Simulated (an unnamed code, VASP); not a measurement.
## One calculation of Ir, two programs

File INCAR:

```
ALGO = Normal
EDIFF = 1E-6
ENCUT = 500
GGA_COMPAT = F
ISIF = 2
ISMEAR = -1
LASPH = T
LCHARG = F
LREAL = F
LWAVE = F
NBANDS = 10
NELM = 120
PREC = Accurate
SIGMA = 0.1
```

The input KPOINTS:

```
k-points
0
Gamma
  23 23 23
```

The input POSCAR:

```
Ir
1.0
    0.0000000000      1.8803315990      1.8803315990
    1.8803315990      0.0000000000      1.8803315990
    1.8803315990      1.8803315990      0.0000000000
Ir
1
Direct
    0.0000000000      0.0000000000      0.0000000000
```

Input for the unnamed code:

```yaml
crystal:
  lattice:
    - [0.0, 1.880331599, 1.880331599]
    - [1.880331599, 0.0, 1.880331599]
    - [1.880331599, 1.880331599, 0.0]
  atoms:
    - { symbol: Ir, position: [0.0, 0.0, 0.0] }
hamiltonian:
  xc: lda
  pseudopotentials:
    kind: paw
    paw:
      Ir: "pseudopotentials/Ir.paw"
basis:
  ecutwfc: 420
  fft_grid_basis: typed
kpoints:
  mp_grid: { grid: [23, 23, 23], shift: [0, 0, 0] }
magnetization:
  spin_polarized: false
scf:
  occupations: { method: fermi_dirac, width: 0.1 }
output:
  stress: true
```

Alike in both runs: task single point; functional LDA; k mesh 23 × 23 × 23; occupations fermi-dirac, width 0.1 eV; no spin polarisation.

```csv
,VASP,unnamed code
version,VASP 6.6.1,unnamed code
potentials or method,"VASP PAW LDA potentials, release 64 (Ir), cutoff 500 eV","plane waves (420 eV) with PAW, scalar-relativistic"
valence electrons in the cell,9,17
```

The unnamed code gave:

| Quantity | Value |
| --- | --- |
| pressure (GPa) | 18.1 |

Q: Estimate VASP's values.

A: Pressure (GPa): 21.2.

LDA's correlation is that of Perdew and Zunger in VASP and of Perdew and Wang (1992) in the unnamed code. VASP's potentials hold 9 valence electrons a cell and the unnamed code's 17, so a difference there can come from the potentials and not from the codes.

Spin-orbit coupling is off throughout.
